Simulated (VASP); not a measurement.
# Ir (P6_3/mmc) in VASP: a series of runs

The runs below take Ir through relaxation of cell and atoms, with PBE.

All numbers are computed with VASP 6.6.1; they aren't measurements. Logs are shortened: lines on timing, memory, paths and dates and some standing lists are left out, and cuts for length are marked.

### Step 1. The cell of the first run

Symmetry: P6_3/mmc, No. 194, hexagonal system. The conventional cell has a = 2.748 Å, b = 2.748 Å, c = 4.454 Å, α = 90.00°, β = 90.00°, γ = 120.00°. Ir (site symmetry -6m2) has 12 Ir at 2.73 to 2.75 Å within 3.6 Å.

This isn't the form of Ir at room conditions, which is fcc.

### Step 2. Relaxation of cell and atoms, PBE

The input, INCAR:

```
SYSTEM = Ir
  PREC = Accurate
  ENCUT = 600
  EDIFF = 1E-6
  ISMEAR = 0
  SIGMA = 0.1
  LREAL = .False.
  LASPH = .True.
  NELM = 100
  ALGO = Fast
  ISIF = 3
  LWAVE = .False.
  LCHARG = .False.
  GGA = PE
  IBRION = 2
  NSW = 80
  EDIFFG = -0.01
```

The input, KPOINTS:

```
regular mesh
0
Gamma
  18 18 10
  0 0 0
```

The input, POSCAR:

```
Ir
1.0
    2.7475142663      0.0000000000      0.0000000000
   -1.3737571331      2.3794171519      0.0000000000
    0.0000000000      0.0000000000      4.4540811389
Ir
2
Direct
    0.6666666667      0.3333333333      0.2500000000
    0.3333333333      0.6666666667      0.7500000000
```

Potentials or basis: VASP PAW PBE potentials, release 64 (Ir).

Command:

```
> cat potpaw_PBE.64/Ir/POTCAR > POTCAR
> mpirun -np 1 vasp_std > vasp.out
```

OUTCAR:

```text
SYSTEM = Ir
   PREC = Accurate
   ENCUT = 600
   EDIFF = 1E-6
   ISMEAR = 0
   LREAL = .False.
   LASPH = .True.
   NELM = 100
   ISIF = 3
   GGA = PE
   IBRION = 2
   NSW = 80
   EDIFFG = -0.01

 ion  position               nearest neighbor table
   1  0.667  0.333  0.250-   2 2.73   2 2.73   2 2.73   2 2.73   2 2.73   2 2.73
   2  0.333  0.667  0.750-   1 2.73   1 2.73   1 2.73   1 2.73   1 2.73   1 2.73

  LATTYP: Found a hexagonal cell.
 ALAT       =     2.7475142663
 C/A-ratio  =     1.6211312143

  Lattice vectors:

 A1 = (   2.7475142663,   0.0000000000,   0.0000000000)
 A2 = (  -1.3737571331,   2.3794171519,   0.0000000000)
 A3 = (   0.0000000000,   0.0000000000,   4.4540811389)

Analysis of symmetry for initial positions (statically):
=====================================================================
 Subroutine PRICEL returns:
 Original cell was already a primitive cell.

 Routine SETGRP: Setting up the symmetry group for a
 hexagonal supercell.

 Subroutine GETGRP returns: Found 24 space group operations
 (whereof 12 operations were pure point group operations)
 out of a pool of 24 trial point group operations.

The static configuration has the point symmetry D_3d.
 The point group associated with its full space group is D_6h.

Analysis of symmetry for dynamics (positions and initial velocities):
=====================================================================
 Subroutine PRICEL returns:
 Original cell was already a primitive cell.

 Routine SETGRP: Setting up the symmetry group for a
 hexagonal supercell.

 Subroutine GETGRP returns: Found 24 space group operations
 (whereof 12 operations were pure point group operations)
 out of a pool of 24 trial point group operations.

The dynamic configuration has the point symmetry D_3d.
 The point group associated with its full space group is D_6h.

 Subroutine INISYM returns: Found 24 space group operations
 (whereof 12 operations are pure point group operations),
 and found     1 'primitive' translations

----------------------------------------------------------------------------------------

                                     Primitive cell

  volume of cell :      29.1185

  direct lattice vectors                    reciprocal lattice vectors
     2.747514266  0.000000000  0.000000000     0.363965353  0.210135495  0.000000000
    -1.373757133  2.379417152  0.000000000     0.000000000  0.420270989  0.000000000
     0.000000000  0.000000000  4.454081139     0.000000000  0.000000000  0.224513198

  length of vectors
     2.747514266  2.747514266  4.454081139     0.420270989  0.420270989  0.224513198

  position of ions in fractional coordinates (direct lattice)
     0.666666667  0.333333333  0.250000000
     0.333333333  0.666666667  0.750000000

  ion indices of the primitive-cell ions
   primitive index   ion index
                 1           1
                 2           2

----------------------------------------------------------------------------------------

 KPOINTS: regular mesh

Automatic generation of k-mesh.
 Grid dimensions read from file:
 generate k-points for:   18   18   10

 Generating k-lattice:

  Cartesian coordinates                     Fractional coordinates (reciprocal lattice)
     0.020220297  0.011674194  0.000000000     0.055555556 -0.000000000  0.000000000
     0.000000000  0.023348388  0.000000000     0.000000000  0.055555556  0.000000000
     0.000000000  0.000000000  0.022451320     0.000000000  0.000000000  0.100000000

  Length of vectors
     0.023348388  0.023348388  0.022451320

  Shift w.r.t. Gamma in fractional coordinates (k-lattice)
     0.000000000  0.000000000  0.000000000

 Subroutine IBZKPT returns following result:
 ===========================================

 Found    222 irreducible k-points:

 Following reciprocal coordinates:
            Coordinates               Weight
  0.000000  0.000000  0.000000      1.000000
  0.055556 -0.000000  0.000000      6.000000
  0.111111 -0.000000  0.000000      6.000000
  0.166667 -0.000000  0.000000      6.000000
  0.222222 -0.000000  0.000000      6.000000
  0.277778  0.000000  0.000000      6.000000
[... 16 lines left out ...]
  0.333333  0.111111  0.000000     12.000000
  0.388889  0.111111  0.000000     12.000000
 [... further k-points ...]
   k-points           NKPTS =    222   k-points in BZ     NKDIM =    222   number of bands    NBANDS=     13
   number of dos      NEDOS =    301   number of ions     NIONS =      2
   total plane-waves  NPLWV =  20736
   dimension x,y,z NGX =    24 NGY =   24 NGZ =   36
   dimension x,y,z NGXF=    48 NGYF=   48 NGZF=   72
   ions per type =               2
   NGX,Y,Z   is equivalent  to a cutoff of  14.52, 14.52, 13.44 a.u.
   NGXF,Y,Z  is equivalent  to a cutoff of  29.04, 29.04, 26.87 a.u.
 SYSTEM =  Ir
   PREC   = accura    normal or accurate (medium, high low for compatibility)
   ISTART =      0    job   : 0-new  1-cont  2-samecut
   ICHARG =      2    charge: 1-file 2-atom 10-const
   ISPIN  =      1    spin polarized calculation?
   LNONCOLLINEAR =      F non collinear calculations
   LSORBIT =      F    spin-orbit coupling
   LASPH  =      T    aspherical Exc in radial PAW
   ENCUT  =  600.0 eV  44.10 Ry    6.64 a.u.   5.49  5.49  8.90*2*pi/ulx,y,z
   NELM   =    100;   NELMIN=  2; NELMDL= -5     # of ELM steps
   EDIFF  = 0.1E-05   stopping-criterion for ELM
   LREAL  =      F    real-space projection
   EDIFFG = -.1E-01   stopping-criterion for IOM
   NSW    =     80    number of steps for IOM
   IBRION =      2    ionic relax: 0-MD 1-quasi-New 2-CG
   NFREE  =      1    steps in history (QN), initial steepest desc. (CG)
   ISIF   =      3    stress and relaxation
   ISYM   =      2    0-nonsym 1-usesym 2-fastsym
   POTIM  = 0.5000    time-step for ionic-motion
   TEBEG  =    0.0;   TEEND  =   0.0 temperature during run
   PSTRESS=    0.0 pullay stress
   NELECT =      18.0000    total number of electrons
   NUPDOWN=      -1.0000    fix difference up-down
   EMIN   =  10.00;   EMAX   =-10.00  energy-range for DOS
   EFERMI =   0.00;   METHOD = LEGACY
   ISMEAR =     0;   SIGMA  =   0.10  broadening in eV -4-tet -1-fermi 0-gaus
   EFERMI_NEDOS =   21; number of points for ismear=-14 and -15
   IALGO  =     68    algorithm
   IMIX   =      4    mixing-type and parameters
     AMIX     =   0.40;   BMIX     =  1.00
     AMIX_MAG =   1.60;   BMIX_MAG =  1.00
  volume/ion in A,a.u.               =      14.56        98.25
  Fermi-wavevector in a.u.,A,eV,Ry     =   1.394578  2.635370 26.461257  1.944848
  Thomas-Fermi vector in A             =   2.518113
   LORBIT       =      0    0 simple, 1 ext, 2 COOP (PROOUT), +10 PAW based schemes
   GGA     = PE    functional components
   LHFCALC =     F    Hartree Fock is set to
   AEXX    =    0.0000 exact exchange contribution
   IVDW    =     0    specifies the selected vdW correction
   LEPSILON=     F    determine dielectric tensor
   LRPA    =     F    only Hartree local field effects (RPA)
 conjugate gradient relaxation of ions
 non-spin polarized calculation
 RMM-DIIS sequential band-by-band and
 Gauss-broadening in eV      SIGMA  =   0.10
  energy-cutoff  :      600.00
  volume of cell :       29.12
 maximum number of plane-waves:       998
 NGX is ok and might be reduce to    24

--------------------------------------- Ionic step        1  -------------------------------------------

 number of electron      17.9999999 magnetization

 Free energy of the ion-electron system (eV)
  ---------------------------------------------------
  ext. energy  EPLUGINS =         0.00000000
  ---------------------------------------------------
  free energy    TOTEN  =       -17.55908754 eV

  energy without entropy =      -17.54848607  energy(sigma->0) =      -17.55378680

------------------------ aborting loop because EDIFF is reached ----------------------------------------

  FORCE on cell =-STRESS in cart. coord.  units (eV):
  Direction    XX          YY          ZZ          XY          YZ          ZX
  --------------------------------------------------------------------------------------
  -------------------------------------------------------------------------------------
  Total        0.1036006      0.1036006      0.0814701      0.0000000      0.0000000     -0.0000000
  in kB        5.7003828      5.7003828      4.4827030      0.0000000      0.0000000     -0.0000000
  external PRESSURE =       5.2944895 kB  Pullay stress =       0.0000000 kB
[... 21 lines left out ...]
  energy  without entropy=      -17.5484860665  energy(sigma->0) =      -17.55378680

--------------------------------------- Ionic step        2  -------------------------------------------

 number of electron      17.9999998 magnetization

 E-fermi :   9.9199     XC(G=0): -13.7758

 val. band max:        9.9146604926   @ k =   0.3889   0.0000   0.0000
 cond. band min:       9.9318510052   @ k =   0.3333   0.0000   0.4000
 fundamental gap:      0.0171905126
 Fermi energy:         9.9199266586

 k-point     1 :       0.0000    0.0000    0.0000
  band No.  band energies     occupation
      1      -0.9416      2.00000
      2       2.0934      2.00000
      3       6.1728      2.00000
      4       6.2661      2.00000
      5       6.2661      2.00000
      6       6.8899      2.00000
      7       6.8899      2.00000
      8       7.6421      2.00000
      9       7.6421      2.00000
     10       9.1926      2.00000
     11      10.1682      0.00045
     12      10.1682      0.00045
     13      16.6814      0.00000
[... 401 lines left out ...]
  energy  without entropy=      -17.5476499694  energy(sigma->0) =      -17.55301196

--------------------------------------- Ionic step        3  -------------------------------------------

 number of electron      17.9999999 magnetization

 Free energy of the ion-electron system (eV)
  ---------------------------------------------------
  ext. energy  EPLUGINS =         0.00000000
  ---------------------------------------------------
  free energy    TOTEN  =       -17.55919366 eV

  energy without entropy =      -17.54855997  energy(sigma->0) =      -17.55387681

 E-fermi :  10.0064     XC(G=0): -13.8063

 val. band max:       10.0035456507   @ k =   0.3889   0.0000   0.0000
 cond. band min:      10.0168019600   @ k =   0.3333   0.0000   0.4000
 fundamental gap:      0.0132563093
 Fermi energy:        10.0064130205

 k-point     1 :       0.0000    0.0000    0.0000
  band No.  band energies     occupation
      1      -0.9096      2.00000
      2       2.1258      2.00000
      3       6.2258      2.00000
      4       6.3231      2.00000
      5       6.3231      2.00000
      6       6.9515      2.00000
      7       6.9515      2.00000
      8       7.7138      2.00000
      9       7.7138      2.00000
     10       9.2615      2.00000
     11      10.2571      0.00039
     12      10.2571      0.00039
     13      16.8097      0.00000
[... 397 lines left out ...]
  FREE ENERGIE OF THE ION-ELECTRON SYSTEM (eV)
  ---------------------------------------------------
  free  energy   TOTEN  =       -17.5591936575 eV

  energy  without entropy=      -17.5485599659  energy(sigma->0) =      -17.55387681

 reached required accuracy - stopping structural energy minimisation
```

Wall time 1.8 min (1 thread of Intel Xeon Platinum 8488C (Sapphire Rapids), shared host); peak memory 0.23 GiB.

What came out:

```yaml
Free_energy: -17.5592 eV
Relaxed_volume: 14.59 Å³/atom
Relaxed_cell: a = 2.749 Å, b = 2.749 Å, c = 4.456 Å, α = 90.00°, β = 90.00°, γ = 120.00°
Space_group_after_relaxing_to_0.1_Å: P6_3/mmc (No. 194)
Energy_gained_by_relaxing: 0.1 meV/atom
Ionic_steps: 3
Pressure_after_relaxing: 0.0 GPa
Band_gap_on_the_k_mesh: zero (bands 9 and 10 overlap by 3.17 eV)
```

Step by step:
| step | energy change (eV) | largest force (eV/Å) | pressure (GPa) | volume (Å³) |
| --- | --- | --- | --- | --- |
| 1 | 0.0000 | 0.0000 | 0.53 | 29.12 |
| 2 | 0.0007 | 0.0000 | -1.78 | 29.32 |
| 3 | -0.0001 | 0.0000 | 0.02 | 29.17 |

Final structure:
```yaml
crystal:
  lattice:
    - [2.74931, 0.00000, 0.00000]
    - [-1.37466, 2.38098, 0.00000]
    - [0.00000, 0.00000, 4.45638]
  atoms:
    - { symbol: Ir, position: [0.66667, 0.33333, 0.25000] }
    - { symbol: Ir, position: [0.33333, 0.66667, 0.75000] }
```

Levels at points of the mesh, in eV from the Fermi level:
```tsv
k point	band 6	band 7	band 8	band 9	band 10	band 11	band 12	band 13
(0.00, 0.00, 0.00)	-3.05	-3.05	-2.29	-2.29	-0.74	0.25	0.25	6.80
(0.50, 0.00, 0.00)	-3.33	-2.87	0.66	0.91	1.06	2.84	4.26	8.07
(0.00, 0.00, 0.50)	-3.80	-3.80	-3.80	-0.47	-0.47	-0.47	-0.47	13.57
(0.50, 0.00, 0.50)	-2.05	-0.92	-0.92	0.90	0.90	1.96	1.96	7.41
```

Caveat: spin-orbit coupling is left out, which moves the levels of the heavy elements.

### Step 3. Relaxation of cell and atoms, PBE

The input, INCAR:

```
SYSTEM = Ir
  ALGO = Fast
  EDIFF = 1E-6
  EDIFFG = -0.015
  ENCUT = 600
  GGA = PE
  IBRION = 2
  ISIF = 3
  ISMEAR = 0
  LASPH = .TRUE.
  LCHARG = .FALSE.
  LREAL = .FALSE.
  LWAVE = .FALSE.
  NELM = 60
  NSW = 80
  PREC = Accurate
  SIGMA = 0.1
```

The input, KPOINTS:

```
k-points
0
G
  8 9 9
  0 0 0
```

The input, POSCAR:

```
Ir
1.0
    0.0000000000      0.0000000000     -4.4531084143
   -4.1221491166     -2.3799239021      0.0000000000
    0.0000000001      4.7598478042      0.0000000000
Ir
6
Direct
    0.7500000000      0.3333333333      0.3333333333
    0.7500000000      0.6666666667      0.0000000000
    0.7500000000      0.0000000000      0.6666666667
    0.2500000000      0.6666666667      0.6666666667
    0.2500000000      0.0000000000      0.3333333333
    0.2500000000      0.3333333333      1.0000000000
```

Potentials or basis: VASP PAW PBE potentials, release 64 (Ir).

Command:

```
> cat potpaw_PBE.64/Ir/POTCAR > POTCAR
> mpirun -np 1 vasp_std > vasp.out
```

It took 6.8 min on 1 thread of Intel Xeon Platinum 8488C (Sapphire Rapids), shared host; peak memory 0.33 GiB.

It converged, with:

```yaml
Free_energy: -52.6613 eV
Relaxed_volume: 14.59 Å³/atom
Relaxed_cell: a = 4.457 Å, b = 4.762 Å, c = 4.762 Å, α = 120.00°, β = 90.00°, γ = 90.00°
Space_group_after_relaxing_to_0.1_Å: P6_3/mmc (No. 194)
Energy_gained_by_relaxing: 0.1 meV/atom
Ionic_steps: 3
Pressure_after_relaxing: 0.0 GPa
Band_gap_on_the_k_mesh: zero (bands 27 and 28 overlap by 1.01 eV)
```

Stress tensor (GPa, compression positive):
```
-0.05  0.00  0.00
 0.00 -0.05  0.00
 0.00  0.00  0.14
```

Step by step:
| step | energy change (eV) | largest force (eV/Å) | pressure (GPa) | volume (Å³) |
| --- | --- | --- | --- | --- |
| 1 | 0.0000 | 0.0000 | 0.64 | 87.37 |
| 2 | 0.0038 | 0.0000 | -2.29 | 88.12 |
| 3 | -0.0003 | 0.0000 | 0.01 | 87.54 |

Final structure:
```
Ir
1.0
     0.00000    0.00000   -4.45681
    -4.12436   -2.38120    0.00000
     0.00000    4.76240    0.00000
Ir
6
Direct
  0.75000 0.33333 0.33333
  0.75000 0.66667 0.00000
  0.75000 0.00000 0.66667
  0.25000 0.66667 0.66667
  0.25000 0.00000 0.33333
  0.25000 0.33333 0.00000
```

Levels at points of the mesh, in eV from the Fermi level:
```
           k point  band 23  band 24  band 25  band 26  band 27  band 28  band 29  band 30  band 31  band 32
(0.00, 0.00, 0.00)    -2.29    -0.74    -0.05    -0.05    -0.05    -0.05     0.25     0.25     0.29     0.29
(0.50, 0.00, 0.00)    -2.30    -2.30    -0.47    -0.47    -0.47    -0.47     0.28     0.28     0.28     0.28
```

Caveat: spin-orbit coupling is left out, which moves the levels of the heavy elements.

The gap in the log of VASP goes by the Fermi energy; the results here count the filled bands.